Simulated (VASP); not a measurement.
Crystal: Si2PtN4.

```
CELL_PARAMETERS angstrom
4.49987 0.00000 0.00000
0.00000 4.49987 0.00000
0.00000 0.00000 4.68612
ATOMIC_POSITIONS crystal
Si 0.00000 0.50000 0.50000
Si 0.50000 0.00000 0.50000
Pt 0.00000 0.00000 0.00000
N 0.74121 0.74121 0.23743
N 0.25879 0.25879 0.23743
N 0.25879 0.74121 0.76257
N 0.74121 0.25879 0.76257
```

The cell was generated, and may not be a known phase.

| Quantity | Value |
| --- | --- |
| Program | VASP 6.6.1 |
| Task | relaxation of cell and atoms |
| Functional | PBE |
| Potentials or basis | VASP PAW PBE potentials, release 64 (Si, Pt, N) |
| Cutoff | 600 eV |
| k mesh | 3 × 3 × 3 |
| Occupations | gaussian, width 0.15 eV |
| Spin | no spin polarisation |

At the start: pressure -18.9 GPa; volume 13.56 Å³/atom.

Task: Where does the relaxation end?

Result: Over 11 steps the energy falls by 602.5 meV/atom and the volume is 11.85 Å³/atom (-12.6 %); space group P-42m (No. 111, to 0.1 Å) before and after.

The path:
```
step  energy change (eV)  largest force (eV/Å)  pressure (GPa)  volume (Å³)
   1              0.0000                3.7706          -18.89        94.89
   2             -3.0688                2.1512           18.37        74.59
   3             -3.0890                2.3773           14.50        75.61
   4             -3.4153                2.5675           12.48        78.92
   5             -3.7401                0.8799           11.06        77.52
   6             -3.9799                0.9467           -8.35        85.86
   7             -4.0169                0.8854           -3.84        83.50
   8             -4.1966                0.3238           -1.94        83.51
   9             -4.2138                0.1913           -1.18        83.49
  10             -4.2147                0.0834            1.50        82.51
  11             -4.2175                0.0474            0.24        82.96
```

Final structure:
```xyz
7
Lattice="4.1505 0.0000 0.0000 0.0000 4.1505 0.0000 0.0000 0.0000 4.8159" Properties=species:S:1:pos:R:3 pbc="T T T"
Si    0.0000    2.0752    2.4079
Si    2.0752    0.0000    2.4079
Pt    0.0000    0.0000    0.0000
N     3.1267    3.1267    1.4482
N     1.0237    1.0237    1.4482
N     1.0237    3.1267    3.3677
N     3.1267    1.0237    3.3677
```

Caveat: the k points lie up to 0.50 Å⁻¹ apart in the final cell; the relaxation stopped at a loose force limit of 0.08 eV/Å, so its end isn't a converged minimum.

Time and hardware: the PBE cell relaxation behind this (7 atoms in its input) took 1.7 min (wall time) on one MPI rank of Intel Xeon 8481C. The command was `mpirun -np 1 vasp_std > vasp.out`. The host was shared with other jobs, which can slow a run.
